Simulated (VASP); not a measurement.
In3GaAs4:

```xyz
8
Lattice="4.0690 0.0000 0.0000 0.0000 4.0690 0.0000 0.0000 0.0000 11.5089" Properties=species:S:1:pos:R:3 pbc="T T T"
In    2.0345    2.0345    2.8772
In    0.0000    0.0000    5.7545
In    2.0345    2.0345    8.6317
Ga    0.0000    0.0000    0.0000
As    2.0345    0.0000    1.4386
As    0.0000    2.0345    4.3159
As    2.0345    0.0000    7.1931
As    0.0000    2.0345   10.0703
```

```yaml
Program: VASP 6.6.1
Task: relaxation of cell and atoms
Functional: PBE
Potentials_or_basis: VASP PAW PBE potentials, release 64 (In_d, Ga_d, As)
Cutoff: 600 eV
k_mesh: 4 × 4 × 2
Occupations: gaussian, width 0.1 eV
Spin: no spin polarisation
```

At the start: pressure 13.3 GPa; volume 23.82 Å³/atom.

How do energy, volume and symmetry change on relaxing?

Over 9 steps the energy falls by 186.6 meV/atom and the volume is 28.20 Å³/atom (+18.4 %); space group P-4m2 (No. 115, to 0.1 Å) before and after.

The path:
| step | energy change (eV) | largest force (eV/Å) | pressure (GPa) | volume (Å³) |
| --- | --- | --- | --- | --- |
| 1 | 0.0000 | 1.6690 | 13.34 | 190.55 |
| 2 | -1.0987 | 0.3030 | -3.98 | 250.63 |
| 3 | -1.4034 | 0.5151 | -0.20 | 227.84 |
| 4 | -1.4327 | 0.3690 | -0.11 | 227.12 |
| 5 | -1.4718 | 0.2251 | 0.23 | 224.94 |
| 6 | -1.4851 | 0.1573 | -0.15 | 226.54 |
| 7 | -1.4879 | 0.1154 | -0.41 | 227.68 |
| 8 | -1.4919 | 0.0527 | 0.22 | 224.78 |
| 9 | -1.4927 | 0.0300 | 0.03 | 225.63 |

Final structure:
```
In Ga As
1.0
     4.32848    0.00000    0.00000
     0.00000    4.32848    0.00000
     0.00000    0.00000   12.04263
In Ga As
3 1 4
Direct
  0.50000 0.50000 0.24132
  0.00000 0.00000 0.50000
  0.50000 0.50000 0.75868
  0.00000 0.00000 0.00000
  0.50000 0.00000 0.11146
  0.00000 0.50000 0.37091
  0.50000 0.00000 0.62909
  0.00000 0.50000 0.88854
```

Caveat: the k points lie up to 0.36 Å⁻¹ apart in the final cell; the volume moved by over 15 % at a fixed basis, so the end points are rough.

The PBE cell relaxation behind this (8 atoms in its input) took 9.6 min of wall time on one MPI rank of Intel Xeon 6975P-C (Granite Rapids). Command: `mpirun -np 1 vasp_std > vasp.out`. The host was shared with other jobs.
